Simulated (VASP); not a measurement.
# Cu: single point with PBE+U

Cu, a slab with vacuum:

```
Cu
1.0
     2.56680    0.00000    0.00000
    -1.28340    2.22291    0.00000
     0.00000    0.00000   19.28734
Cu
4
Direct
  0.00000 0.00000 0.33701
  0.33333 0.66667 0.44567
  0.66667 0.33333 0.55433
  0.00000 0.00000 0.66299
```

```
Program                : VASP 6.6.1
Task                   : single point
Functional             : PBE
Potentials or basis    : VASP PAW PBE potentials, release 64 (Cu)
Cutoff                 : 520 eV
k mesh                 : 8 × 8 × 1
Occupations            : fermi-dirac, width 0.1 eV
Spin                   : no spin polarisation
Hubbard terms          : Cu d U = 3.0 eV
Dipole correction      : no
Further INCAR settings : ALGO = Normal; EDIFF = 1e-06; NBANDS = 30; NELMDL = -8
```

```yaml
Largest_force: 0.105 eV/Å
Band_gap_on_the_k_mesh: zero (bands 22 and 23 overlap by 4.84 eV)
```

Forces in eV/Å, atoms in the order of the input:
```
Cu   0.000  0.000  0.073
Cu   0.000  0.000  0.105
Cu   0.000  0.000 -0.105
Cu   0.000  0.000 -0.073
```

Levels at points of the mesh, in eV from the Fermi level:
| k point | band 19 | band 20 | band 21 | band 22 | band 23 | band 24 | band 25 | band 26 |
| --- | --- | --- | --- | --- | --- | --- | --- | --- |
| (0.00, 0.00, 0.00) | -2.50 | -2.26 | -2.26 | -2.08 | -2.08 | -1.15 | 0.03 | 4.28 |
| (0.50, 0.00, 0.00) | -1.87 | -1.85 | 0.03 | 0.91 | 1.49 | 1.84 | 4.37 | 5.21 |

Eigenvalues of the final occupation matrices:
```
    site  spin  trace               eigenvalues
site 1 d     1   4.66  0.92 0.92 0.94 0.94 0.94
site 1 d     2   4.66  0.92 0.92 0.94 0.94 0.94
site 2 d     1   4.65  0.92 0.93 0.93 0.94 0.94
site 2 d     2   4.65  0.92 0.93 0.93 0.94 0.94
site 3 d     1   4.65  0.92 0.93 0.93 0.94 0.94
site 3 d     2   4.65  0.92 0.93 0.93 0.94 0.94
site 4 d     1   4.66  0.92 0.92 0.94 0.94 0.94
site 4 d     2   4.66  0.92 0.92 0.94 0.94 0.94
```

Run time: 32 s on 1 thread of Intel Xeon 8481C, on a shared host, peak memory 0.22 GiB.

Caveat: there is no dipole correction, which matters where the two faces differ; U without spin polarisation on a metal has little footing; the U is typed as a test and isn't derived for this compound.
